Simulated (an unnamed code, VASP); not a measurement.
## Hf8HN8: VASP beside the unnamed code

The input INCAR:

```
PREC = Accurate
ENCUT = 520
EDIFF = 1E-6
ISMEAR = 1
SIGMA = 0.1
LREAL = False
LASPH = True
NELM = 120
ALGO = Normal
ISIF = 2
LWAVE = False
LCHARG = False
GGA = PS
NBANDS = 74
GGA_COMPAT = False
```

The input KPOINTS:

```
Automatic mesh
0
Gamma
  4 4 4
```

Contents of POSCAR:

```
Hf8HN8
1.0
    0.0000000000      4.5478633500      4.5478633500
    4.5478633500      0.0000000000      4.5478633500
    4.5478633500      4.5478633500      0.0000000000
Hf N H
8 8 1
Direct
    0.0022828900      0.0010524800     -0.0006202500
    0.0022810200      0.0010508700      0.4944243600
    0.0052995500      0.5017375200     -0.0049460100
    0.0022503900      0.5061073800      0.4943937500
    0.5029366200      0.0040691800     -0.0049333200
    0.5072819500      0.0010380600      0.4944119000
    0.5029130600      0.5017319900     -0.0049530000
    0.5029139000      0.5017319700      0.4974538100
    0.2517890100      0.2505879000      0.2508517100
    0.2517929300      0.2505907400      0.7439132300
    0.2761559200      0.7447658900      0.2381093300
    0.2517895900      0.7575228400      0.7439141200
    0.7459706200      0.2749594100      0.2381075600
    0.7587117900      0.2505934600      0.7439166200
    0.7459744600      0.7447626700      0.2381030500
    0.7459699400      0.7447563000      0.7683130900
   -0.1214871100     -0.1226813100      0.3706598800
```

Input for the unnamed code:

```yaml
crystal:
  lattice:
    - [0.0, 4.54786335, 4.54786335]
    - [4.54786335, 0.0, 4.54786335]
    - [4.54786335, 4.54786335, 0.0]
  atoms:
    - { symbol: Hf, position: [0.00228289, 0.00105248, -0.00062025] }
    - { symbol: "N", position: [0.25178901, 0.2505879, 0.25085171] }
    - { symbol: Hf, position: [0.00228102, 0.00105087, 0.49442436] }
    - { symbol: "N", position: [0.25179293, 0.25059074, 0.74391323] }
    - { symbol: Hf, position: [0.00529955, 0.50173752, -0.00494601] }
    - { symbol: "N", position: [0.27615592, 0.74476589, 0.23810933] }
    - { symbol: Hf, position: [0.00225039, 0.50610738, 0.49439375] }
    - { symbol: "N", position: [0.25178959, 0.75752284, 0.74391412] }
    - { symbol: Hf, position: [0.50293662, 0.00406918, -0.00493332] }
    - { symbol: "N", position: [0.74597062, 0.27495941, 0.23810756] }
    - { symbol: Hf, position: [0.50728195, 0.00103806, 0.4944119] }
    - { symbol: "N", position: [0.75871179, 0.25059346, 0.74391662] }
    - { symbol: Hf, position: [0.50291306, 0.50173199, -0.004953] }
    - { symbol: "N", position: [0.74597446, 0.74476267, 0.23810305] }
    - { symbol: Hf, position: [0.5029139, 0.50173197, 0.49745381] }
    - { symbol: "N", position: [0.74596994, 0.7447563, 0.76831309] }
    - { symbol: H, position: [-0.12148711, -0.12268131, 0.37065988] }
basis:
  ecutwfc: 420
  xc_grid: 2
hamiltonian:
  xc: pbesol
  pseudopotentials: { kind: paw, paw: { folder: soft_1 } }
kpoints:
  mp_grid: { grid: [4, 4, 4] }
scf:
  occupations: { method: methfessel_paxton, width: 0.1 }
  max_iter: 140
output:
  forces: true
  eigenvalues: true
checkpoint:
  write: "../q0.end.pbesol.run"
  compress: false
  write_wavefunctions: false
  write_every: 100000
```

Alike in both runs: task single point; functional PBEsol; k mesh 4 × 4 × 4; occupations methfessel-paxton of order 1, width 0.1 eV; no spin polarisation.

|  | VASP | unnamed code |
| --- | --- | --- |
| version | VASP 6.6.1 | unnamed code |
| potentials or method | VASP PAW PBE potentials, release 64 (Hf_pv, N, H) | plane-wave PAW DFT |
| plane-wave cutoff (eV) | 520 | 420 |
| valence electrons in the cell | 121 | 249 |

```tsv
	VASP	unnamed code	unnamed code less VASP
rms of the force components (eV/Å)	0.034	0.035	+0.0007
```

VASP's potentials were made for PBE, not for PBEsol, and the unnamed code warns of the same on its side. VASP's potentials hold 121 valence electrons a cell and the unnamed code's 249, so a difference there can come from the potentials and not from the codes. The unnamed code's warnings: bands unlocked at the loops exit, structure snapped to symmetry.

Spin-orbit coupling is off throughout.

Time and hardware:

|  | VASP | unnamed code |
| --- | --- | --- |
| wall time | not given | 10 s |
| run on | 1 core | 8 threads |
| processor | Intel Xeon 8259CL | AMD EPYC 9R45 (Zen 5) |
| launch command | `mpirun -np 1 vasp_std > vasp.out` | `dft run input.yaml --threads 8 --pin off --max-ram 18841MiB --backend cpu --events-out ev --progress --plain --runs-dir out` |

Each run was timed once on a shared host, so it is rough. A run may also have computed things that aren't shown. The unnamed code was a development build.
